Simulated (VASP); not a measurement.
Set up this calculation in VASP 6.6.1, as the native input.

| Item | Value |
| --- | --- |
| Task | single point |
| Functional | PBE |
| Dispersion | D3(BJ) |
| Potentials or basis | VASP PAW PBE potentials, release 64 (Mg, O) |
| Cutoff | 520 eV |
| k mesh | 9 × 9 × 1 |
| Occupations | gaussian, width 0.02 eV |
| Spin | no spin polarisation |
| Dipole correction | yes |
| Further INCAR settings | ALGO = Normal; EDIFF = 1e-06; NBANDS = 11; NELMDL = -8 |

The structure of MgO lies in POSCAR:

```
MgO
1.0
    3.1720000000      0.0000000000      0.0000000000
   -1.5860000000      2.7470325808      0.0000000000
    0.0000000000      0.0000000000     28.0000000000
Mg O
1 1
Direct
    0.3333333333      0.6666666667      0.5153035714
    0.6666666667      0.3333333333      0.4846964286
```

The input as run:

INCAR

```
PREC = Accurate ; ENCUT = 520
EDIFF = 1E-6 ; ISMEAR = 0
SIGMA = 0.02 ; LREAL = False
LASPH = True ; NELM = 120
ALGO = Normal ; ISIF = 2
LWAVE = False ; LCHARG = False
LDIPOL = True ; IDIPOL = 3
DIPOL = 0.5 0.5 0.500 ; GGA = PE
IVDW = 12 ; NBANDS = 11
GGA_COMPAT = False ; NELMDL = -8
```

KPOINTS

```
Automatic mesh
0
Gamma
  9 9 1
```

Potentials or basis: VASP PAW PBE potentials, release 64 (Mg, O).

Command:

```bash
$ cat potpaw_PBE.64/Mg/POTCAR potpaw_PBE.64/O/POTCAR > POTCAR
$ mpirun -np 1 vasp_std > vasp.out
```

It gave:

| Property | Result |
| --- | --- |
| Largest force | 3.849 eV/Å |
| Band gap on the k mesh | 0.39 eV |
| Dispersion energy per atom | -0.085 eV |

Caveat: semilocal functionals underestimate gaps, and a narrow one can read as zero.

Run time: 70 s on 1 thread of Intel(R) Xeon(R) Processor (Emerald Rapids) (shared host), peak memory 0.35 GiB.
